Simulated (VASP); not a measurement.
# SiBF7 in VASP: notebook

SiBF7 is run at these levels: PBE; tasks: single point, relaxation of the atoms.

Everything below comes from runs of VASP 6.6.1. Logs are shortened: lines on timing, memory, paths and dates and some standing lists are left out, and cuts for length are marked.

**1. The cell of the first run**

The cell holds a disordered packing, 27 atoms: a = 8.082 Å, b = 8.082 Å, c = 8.082 Å, α = 90.00°, β = 90.00°, γ = 90.00°.

**2. Single point, PBE**

File INCAR:

```
SYSTEM = SiBF7
ALGO = Normal
EDIFF = 1E-6
ENCUT = 520
GGA = PE
ISIF = 2
ISMEAR = -1
LASPH = .True.
LCHARG = .False.
LREAL = Auto
LWAVE = .False.
NBANDS = 103
NELM = 60
PREC = Accurate
SIGMA = 0.02
```

File KPOINTS:

```
k-points
0
Gamma
  1 1 1
  0 0 0
```

File POSCAR:

```
SiBF7
1.0
    8.0824800000      0.0000000000      0.0000000000
    0.0000000000      8.0824800000      0.0000000000
    0.0000000000      0.0000000000      8.0824800000
B F Si
3 21 3
Direct
    0.7899555582      1.0291766883      0.4317857885
    0.7389068702      0.5875424375      0.5265215627
    0.3171427582      0.8202804090      0.3416896794
    0.7420742148      1.0032935436      0.5864041730
    0.9468009819      1.0329750275      0.3808237076
    0.6741866358      1.0275311538      0.3116617672
    0.8174100029      0.6871034633      0.4227662797
    0.7327701399      0.4216651325      0.5141120052
    0.6521513199      0.6385663806      0.6557145827
    0.4278513526      0.7088913304      0.3690327721
    0.1589116212      0.7777439598      0.3128124041
    0.3551508943      0.9793033821      0.3154848512
    0.5301590601      0.3201492611      0.1766784452
    0.2349773832      0.2432421732      0.0769689501
    0.4208856688      0.4415228989     -0.1088651008
    0.4797537390      0.1145564233     -0.0567152656
    0.2657476418      0.8365872851      0.9436707545
   -0.0461986915      0.9247038038      0.9038314973
    0.1985281745      1.0849640209      0.7631815977
    0.1090754323      0.8153561778      0.6460393345
    1.0398046144      0.5350090566     -0.0708940820
    0.7733393711      0.6612203185      0.0294464075
    0.7851426790      0.3487667152     -0.0690258436
    0.9235531668      0.4333323435      0.2130905366
    0.4252902574      0.2908389504      0.0166285596
    0.1315437836      0.9110198850      0.8155788817
    0.8718611119      0.4926705665      0.0292979383
```

Potentials or basis: VASP PAW PBE potentials, release 64 (B, F, Si).

On the command line:

```
cat potpaw_PBE.64/B/POTCAR potpaw_PBE.64/F/POTCAR potpaw_PBE.64/Si/POTCAR > POTCAR
mpirun -np 1 vasp_gam > vasp.out
```

OUTCAR:

```text
SYSTEM = SiBF7
   EDIFF = 1E-6
   ENCUT = 520
   GGA = PE
   ISIF = 2
   ISMEAR = -1
   LASPH = .True.
   LREAL = Auto
   NELM = 60
   PREC = Accurate

 ion  position               nearest neighbor table
   1  0.790  0.029  0.432-   4 1.32   5 1.33   6 1.35
   2  0.739  0.588  0.527-   9 1.32   7 1.32   8 1.35
   3  0.317  0.820  0.342-  10 1.29  12 1.34  11 1.34
   4  0.742  0.003  0.586-   1 1.32
   5  0.947  0.033  0.381-   1 1.33
   6  0.674  0.028  0.312-   1 1.35
   7  0.817  0.687  0.423-   2 1.32
   8  0.733  0.422  0.514-   2 1.35
   9  0.652  0.639  0.656-   2 1.32
[... 13 lines left out ...]
  23  0.785  0.349  0.931-  27 1.57
  24  0.924  0.433  0.213-  27 1.62
  25  0.425  0.291  0.017-  13 1.56  15 1.59  16 1.60  14 1.66
  26  0.132  0.911  0.816-  19 1.56  20 1.58  18 1.61  17 1.62
  27  0.872  0.493  0.029-  23 1.57  22 1.58  24 1.62  21 1.62

  LATTYP: Found a simple cubic cell.
 ALAT       =     8.0824800000

  Lattice vectors:

 A1 = (   8.0824800000,   0.0000000000,   0.0000000000)
 A2 = (   0.0000000000,   8.0824800000,   0.0000000000)
 A3 = (   0.0000000000,   0.0000000000,   8.0824800000)

Analysis of symmetry for initial positions (statically):
=====================================================================
 Subroutine PRICEL returns:
 Original cell was already a primitive cell.

 Routine SETGRP: Setting up the symmetry group for a
 simple cubic supercell.

 Subroutine GETGRP returns: Found  1 space group operations
 (whereof  1 operations were pure point group operations)
 out of a pool of 48 trial point group operations.

The static configuration has the point symmetry C_1 .

Analysis of symmetry for dynamics (positions and initial velocities):
=====================================================================
 Subroutine PRICEL returns:
 Original cell was already a primitive cell.

 Routine SETGRP: Setting up the symmetry group for a
 simple cubic supercell.

 Subroutine GETGRP returns: Found  1 space group operations
 (whereof  1 operations were pure point group operations)
 out of a pool of 48 trial point group operations.

The dynamic configuration has the point symmetry C_1 .

 Subroutine INISYM returns: Found  1 space group operations
 (whereof  1 operations are pure point group operations),
 and found     1 'primitive' translations

----------------------------------------------------------------------------------------

                                     Primitive cell

  volume of cell :     528.0000

  direct lattice vectors                    reciprocal lattice vectors
     8.082480000  0.000000000  0.000000000     0.123724401  0.000000000  0.000000000
     0.000000000  8.082480000  0.000000000     0.000000000  0.123724401  0.000000000
     0.000000000  0.000000000  8.082480000     0.000000000  0.000000000  0.123724401

  length of vectors
     8.082480000  8.082480000  8.082480000     0.123724401  0.123724401  0.123724401

  position of ions in fractional coordinates (direct lattice)
     0.789955558  0.029176688  0.431785789
     0.738906870  0.587542437  0.526521563
     0.317142758  0.820280409  0.341689679
     0.742074215  0.003293544  0.586404173
     0.946800982  0.032975028  0.380823708
     0.674186636  0.027531154  0.311661767
[... 19 lines left out ...]
     0.131543784  0.911019885  0.815578882
     0.871861112  0.492670567  0.029297938

  ion indices of the primitive-cell ions
   primitive index   ion index
                 1           1
                 2           2
                 3           3
                 4           4
                 5           5
                 6           6
[... 19 lines left out ...]
                26          26
                27          27

----------------------------------------------------------------------------------------

 KPOINTS: k-points

Automatic generation of k-mesh.
 Grid dimensions read from file:
 generate k-points for:    1    1    1

 Generating k-lattice:

  Cartesian coordinates                     Fractional coordinates (reciprocal lattice)
     0.123724401  0.000000000  0.000000000     1.000000000  0.000000000  0.000000000
     0.000000000  0.123724401  0.000000000     0.000000000  1.000000000  0.000000000
     0.000000000  0.000000000  0.123724401     0.000000000  0.000000000  1.000000000

  Length of vectors
     0.123724401  0.123724401  0.123724401

  Shift w.r.t. Gamma in fractional coordinates (k-lattice)
     0.000000000  0.000000000  0.000000000

 Subroutine IBZKPT returns following result:
 ===========================================

 Found      1 irreducible k-points:

 Following reciprocal coordinates:
            Coordinates               Weight
  0.000000  0.000000  0.000000      1.000000
   k-points           NKPTS =      1   k-points in BZ     NKDIM =      1   number of bands    NBANDS=    103
   number of dos      NEDOS =    301   number of ions     NIONS =     27
   total plane-waves  NPLWV = 216000
   dimension x,y,z NGX =    60 NGY =   60 NGZ =   60
   dimension x,y,z NGXF=   120 NGYF=  120 NGZF=  120
   ions per type =               3  21   3
   NGX,Y,Z   is equivalent  to a cutoff of  12.34, 12.34, 12.34 a.u.
   NGXF,Y,Z  is equivalent  to a cutoff of  24.68, 24.68, 24.68 a.u.
 SYSTEM =  SiBF7
   PREC   = accura    normal or accurate (medium, high low for compatibility)
   ISTART =      0    job   : 0-new  1-cont  2-samecut
   ICHARG =      2    charge: 1-file 2-atom 10-const
   ISPIN  =      1    spin polarized calculation?
   LNONCOLLINEAR =      F non collinear calculations
   LSORBIT =      F    spin-orbit coupling
   LASPH  =      T    aspherical Exc in radial PAW
   ENCUT  =  520.0 eV  38.22 Ry    6.18 a.u.  15.03 15.03 15.03*2*pi/ulx,y,z
   NELM   =     60;   NELMIN=  2; NELMDL= -5     # of ELM steps
   EDIFF  = 0.1E-05   stopping-criterion for ELM
   LREAL  =      T    real-space projection
   EDIFFG = 0.1E-04   stopping-criterion for IOM
   NSW    =      0    number of steps for IOM
   IBRION =     -1    ionic relax: 0-MD 1-quasi-New 2-CG
   NFREE  =      0    steps in history (QN), initial steepest desc. (CG)
   ISIF   =      2    stress and relaxation
   ISYM   =      2    0-nonsym 1-usesym 2-fastsym
   POTIM  = 0.5000    time-step for ionic-motion
   TEBEG  =    0.0;   TEEND  =   0.0 temperature during run
   PSTRESS=    0.0 pullay stress
   NELECT =     168.0000    total number of electrons
   NUPDOWN=      -1.0000    fix difference up-down
   EMIN   =  10.00;   EMAX   =-10.00  energy-range for DOS
   EFERMI =   0.00;   METHOD = LEGACY
   ISMEAR =    -1;   SIGMA  =   0.02  broadening in eV -4-tet -1-fermi 0-gaus
   EFERMI_NEDOS =   21; number of points for ismear=-14 and -15
   IALGO  =     38    algorithm
   IMIX   =      4    mixing-type and parameters
     AMIX     =   0.40;   BMIX     =  1.00
     AMIX_MAG =   1.60;   BMIX_MAG =  1.00
  volume/ion in A,a.u.               =      19.56       131.97
  Fermi-wavevector in a.u.,A,eV,Ry     =   1.117635  2.112024 16.995143  1.249108
  Thomas-Fermi vector in A             =   2.254259
   LORBIT       =      0    0 simple, 1 ext, 2 COOP (PROOUT), +10 PAW based schemes
   GGA     = PE    functional components
   LHFCALC =     F    Hartree Fock is set to
   AEXX    =    0.0000 exact exchange contribution
   IVDW    =     0    specifies the selected vdW correction
   LEPSILON=     F    determine dielectric tensor
   LRPA    =     F    only Hartree local field effects (RPA)
 non-spin polarized calculation
  energy-cutoff  :      520.00
  volume of cell :      528.00
 maximum number of plane-waves:      7074
   NGX = 31   NGY = 31   NGZ = 31

 number of electron     168.0000025 magnetization

 Free energy of the ion-electron system (eV)
  ---------------------------------------------------
  ext. energy  EPLUGINS =         0.00000000
  ---------------------------------------------------
  free energy    TOTEN  =      -153.20231652 eV

  energy without entropy =     -153.20231652  energy(sigma->0) =     -153.20231652

 E-fermi :  -4.8061     XC(G=0):  -6.6209

 val. band max:       -5.3452372555   @ k =   0.0000   0.0000   0.0000
 cond. band min:       1.5144540435   @ k =   0.0000   0.0000   0.0000
 fundamental gap:      6.8596912990
 Fermi energy:        -4.8061216451

 k-point     1 :       0.0000    0.0000    0.0000
  band No.  band energies     occupation
      1     -28.0016      2.00000
      2     -27.9343      2.00000
      3     -27.6189      2.00000
      4     -27.4422      2.00000
      5     -27.4105      2.00000
      6     -27.3889      2.00000
[... 88 lines left out ...]
     95       5.2720      0.00000
     96       5.4550      0.00000
 [bands above 96 left out]

------------------------ aborting loop because EDIFF is reached ----------------------------------------

  FORCE on cell =-STRESS in cart. coord.  units (eV):
  Direction    XX          YY          ZZ          XY          YZ          ZX
  --------------------------------------------------------------------------------------
  -------------------------------------------------------------------------------------
  Total       -2.8737235      0.1969354     -2.4927671     -1.2203506      3.5302391      0.8284293
  in kB       -8.7201036      0.5975861     -7.5641193     -3.7030646     10.7122523      2.5138082
  external PRESSURE =      -5.2288790 kB  Pullay stress =       0.0000000 kB

 VOLUME and BASIS-vectors are now :
 -----------------------------------------------------------------------------
  energy-cutoff  :      520.00
  volume of cell :      528.00
      direct lattice vectors                 reciprocal lattice vectors
     8.082480000  0.000000000  0.000000000     0.123724401  0.000000000  0.000000000
     0.000000000  8.082480000  0.000000000     0.000000000  0.123724401  0.000000000
     0.000000000  0.000000000  8.082480000     0.000000000  0.000000000  0.123724401

 POSITION                                       TOTAL-FORCE (eV/Angst)
 -----------------------------------------------------------------------------------
      6.38480      0.23582      3.48990        -0.402732     -0.809122     -1.411503
      5.97220      4.74880      4.25560        -0.673207     -1.152501      0.420143
      2.56330      6.62990      2.76170        -2.013824      1.729563     -1.568537
      5.99780      0.02662      4.73960         0.335621      0.373753      0.196976
      7.65250      0.26652      3.07800        -0.205099      0.422236      0.675331
      5.44910      0.22252      2.51900         0.462545      0.301425      0.553081
[... 19 lines left out ...]
      1.06320      7.36330      6.59190        -0.282170     -0.227239      1.325360
      7.04680      3.98200      0.23680         2.076186      0.352124      0.623753
 -----------------------------------------------------------------------------------
    total drift:                               -0.002992      0.005641      0.012045

  FREE ENERGIE OF THE ION-ELECTRON SYSTEM (eV)
  ---------------------------------------------------
  free  energy   TOTEN  =      -153.2023165166 eV

  energy  without entropy=     -153.2023165166  energy(sigma->0) =     -153.20231652
```

Wall time 66 s (1 thread of AMD EPYC 7R13 (Zen 3), shared host); peak memory 0.41 GiB.

Results:

```yaml
Free_energy: -153.2023 eV
Pressure: -0.5 GPa
Largest_force: 3.503 eV/Å
```

Forces in eV/Å, atoms in the order of the input:
```
B   -0.403 -0.809 -1.412
B   -0.673 -1.153  0.420
B   -2.014  1.730 -1.569
F    0.336  0.374  0.197
F   -0.205  0.422  0.675
F    0.463  0.301  0.553
F   -0.114 -0.231  0.189
F    0.624  0.281 -0.723
F    0.075  1.014  0.243
F    1.295 -1.223  0.618
F    0.541 -0.259  0.250
F    0.008 -0.441  0.501
F    0.454  0.764  0.376
F    1.512  1.042 -0.470
F    0.220 -0.338  0.324
F    0.438  1.042 -0.193
F   -0.904  0.002 -0.898
F    0.978 -0.059 -0.404
F    0.014  0.786 -0.247
F    0.161 -0.526  0.248
F   -0.593 -0.218  0.337
F   -0.451 -0.381  0.259
F   -0.432 -0.181 -0.044
F   -0.551  0.316 -1.230
Si  -2.570 -2.379  0.048
Si  -0.282 -0.227  1.325
Si   2.076  0.352  0.624
```

Levels at points of the mesh, in eV from the Fermi level:
```
           k point  band 80  band 81  band 82  band 83  band 84  band 85  band 86  band 87  band 88  band 89
(0.00, 0.00, 0.00)    -1.13    -1.03    -0.92    -0.84    -0.54     6.32     7.91     8.12     8.29     8.45
```

Caveat: the k points lie up to 0.78 Å⁻¹ apart.

(Continued in part 2 of 2.)
